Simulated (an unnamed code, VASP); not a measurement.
# Sb in VASP and in the unnamed code

```
Sb
1.0
     7.08508    0.00000    0.00000
    -3.54254    6.13586    0.00000
     0.00000    0.00000   21.25000
Sb
6
Cartesian
  2.3617 4.0906 12.3861
  -1.1675 6.1238 12.3876
  5.9184 2.0535 12.3872
  1.1950 2.0384 14.0031
  4.7243 4.0879 14.0062
  1.1932 6.1415 14.0040
```

Alike in both runs: task single point; functional PBE; k mesh 6 × 6 × 1; occupations gaussian, width 0.04 eV; no spin polarisation.

|  | VASP | unnamed code |
| --- | --- | --- |
| version | VASP 6.6.1 | unnamed code |
| potentials or method | VASP PAW PBE potentials, release 64 (Sb) | scalar-relativistic, plane waves, PAW |
| plane-wave cutoff (eV) | 400 | 420 |
| valence electrons in the cell | 30 | 90 |

The unnamed code gave:

| Quantity | Value |
| --- | --- |
| gap on the k mesh at the Fermi level (eV) | 1.31 |
| least direct gap on the mesh (eV) | 1.53 |
| rms of the force components (eV/Å) | 0.148 |

**Question.** What did VASP give for the same quantities?

**Answer.** gap on the k mesh at the Fermi level (eV): 1.31; least direct gap on the mesh (eV): 1.56; rms of the force components (eV/Å): 0.202.

Atom by atom the forces differ by 0.054 eV/Å (rms over components). VASP's potentials hold 30 valence electrons a cell and the unnamed code's 90, so a difference there can come from the potentials and not from the codes.

Neither program's run includes spin-orbit coupling.

Run times:

|  | VASP | unnamed code |
| --- | --- | --- |
| wall time | not given | 37 s |
| run on | 1 core | 2 threads |
| processor | virtual AMD Turin | AMD EPYC 7R13 (Zen 3) |
| launch command | `mpirun -np 1 vasp_std > vasp.out` | `dft run input.yaml --threads 2 --pin off --max-ram 22528MiB --backend cpu --events-out ev --progress --plain --runs-dir out` |

Each run was timed once on a shared host, so it is rough. A run may also have computed things that aren't shown. The unnamed code was a development build.
